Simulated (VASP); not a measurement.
Here is a VASP 6.6.1 calculation.

The input INCAR:

```
PREC = Accurate
ENCUT = 520
EDIFF = 1E-6
ISMEAR = -1
SIGMA = 0.05
LREAL = False
LASPH = True
NELM = 80
ALGO = Normal
ISIF = 2
LWAVE = False
LCHARG = False
NBANDS = 18
```

Contents of KPOINTS:

```
regular mesh
0
Gamma
  12 12 7
```

The input POSCAR:

```
FeRu
1.0
    2.5888515596      0.0000000000      0.0000000000
   -1.2944257798      2.2420112172      0.0000000000
    0.0000000000      0.0000000000      3.9871378285
Fe Ru
1 1
Direct
    0.0000000000      0.0000000000      0.5000000000
    0.6666666667      0.3333333333      0.0000000000
```

Potentials or basis: VASP PAW LDA potentials, release 64 (Fe, Ru_pv).

Launch:

```bash
$ cat potpaw_LDA.64/Fe/POTCAR potpaw_LDA.64/Ru_pv/POTCAR > POTCAR
$ mpirun -np 1 vasp_std > vasp.out
```

(1) What does it give for the pressure?

(2) Predict the band gap on the k mesh.

Answers

(1) -1.6 GPa.

(2) zero (bands 11 and 12 overlap by 2.06 eV).

Caveat: an empty level that is flat over the whole mesh can mark a ghost state of the potentials, or a narrow d or f band; the run has no spin polarisation.

Time and hardware: the LDA single point behind this (2 atoms in its input) took 55 s (wall time) on one MPI rank of Intel Xeon 8259CL. The machine was shared with other jobs.
